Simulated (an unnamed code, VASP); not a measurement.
Two plane-wave programs on TlSi2

```xyz
3
Lattice="1.9064 1.1007 5.8567 -1.9064 1.1007 5.8567 0.0000 -2.2014 5.8567" Properties=species:S:1:pos:R:3 pbc="T T T"
Tl    0.0000    0.0000   13.8589
Si    0.0000    0.0000   17.1883
Si    0.0000    0.0000    4.6895
```

Alike in both runs: task relaxation of cell and atoms; functional PBE; k mesh 12 × 12 × 12; occupations gaussian, width 0.1 eV; no spin polarisation.

```csv
,VASP,unnamed code
version,VASP 6.6.1,unnamed code
potentials or method,"VASP PAW PBE potentials, release 64 (Tl_d, Si)","scalar-relativistic, plane waves, PAW"
plane-wave cutoff (eV),600,420
valence electrons in the cell,21,21
```

|  | VASP | unnamed code | unnamed code less VASP |
| --- | --- | --- | --- |
| gap on the k mesh at the Fermi level, each at its own relaxed structure (eV) | none | none | - |
| relaxed volume (Å³/atom) | 24.51 | 24.52 | +0.011 |
| relaxed length of the cell vector where the two differ most in proportion (Å) | 6.220 | 6.218 | -0.0012 |

A gap of «none» marks a metal or a gap that the smearing closes.

Neither program's run includes spin-orbit coupling.

Run times:

|  | VASP | unnamed code |
| --- | --- | --- |
| wall time | not given | 131 s |
| run on | 1 core | 1 thread |
| processor | virtual AMD Turin | Arm Neoverse V1 |
| launch command | `mpirun -np 1 vasp_std > vasp.out` | `dft run input.yaml --threads 1 --pin off --max-ram 2560MiB --backend cpu --events-out ev --progress --plain --runs-dir out` |

Each run was timed once on a shared host, so it is rough. The unnamed code's time covers its whole relaxation, of 5 steps. The unnamed code was a development build.
